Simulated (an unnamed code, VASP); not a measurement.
# Fe in VASP and in the unnamed code

```
CELL_PARAMETERS angstrom
-1.30317 1.30317 1.30317
1.30317 -1.30317 1.30317
1.30317 1.30317 -1.30317
ATOMIC_POSITIONS crystal
Fe 0.00000 0.00000 0.00000
```

Change from the starting cell: volume scaled by 0.85, PAW files.

Alike in both runs: task single point; functional LDA; k mesh 21 × 21 × 21; occupations fermi-dirac, width 0.05 eV; collinear spin.

|  | VASP | unnamed code |
| --- | --- | --- |
| version | VASP 6.6.1 | unnamed code |
| potentials or method | VASP PAW LDA potentials, release 64 (Fe) | PAW with the unnamed code's default frozen-core files, scalar-relativistic |
| plane-wave cutoff (eV) | 520 | 420 |
| valence electrons in the cell | 8 | 16 |

The unnamed code gave:

```
pressure (GPa)                                                : 58.4
net moment per atom (μB)                                      : 1.66
size of the moment on the site where the two differ most (μB) : 1.64
```

Estimate VASP's values.

pressure (GPa): 56.8; net moment per atom (μB): 1.59; size of the moment on the site where the two differ most (μB): 1.55.

LDA's correlation is that of Perdew and Zunger in VASP and of Perdew and Wang (1992) in the unnamed code. Site moments also hang on the region over which each program counts them. Both programs put the cell under a high pressure, so it lies far from rest at this level. VASP's potentials hold 8 valence electrons a cell and the unnamed code's 16, so a difference there can come from the potentials and not from the codes.

Run times:

|  | VASP | unnamed code |
| --- | --- | --- |
| wall time | not given | 8.2 s |
| run on | 1 core | 1 thread |
| processor | AMD EPYC 9R45 (Zen 5) | Arm Neoverse V2 |
| launch command | `mpirun -np 1 vasp_std > vasp.out` | `dft run input.yaml --threads 1 --pin off --max-ram 3072MiB --backend cpu --events-out ev --progress --plain --runs-dir out` |

Each run was timed once on a shared host, so it is rough. A time includes anything else that the run computed. The unnamed code was a development build. These times show the scale of the cost.
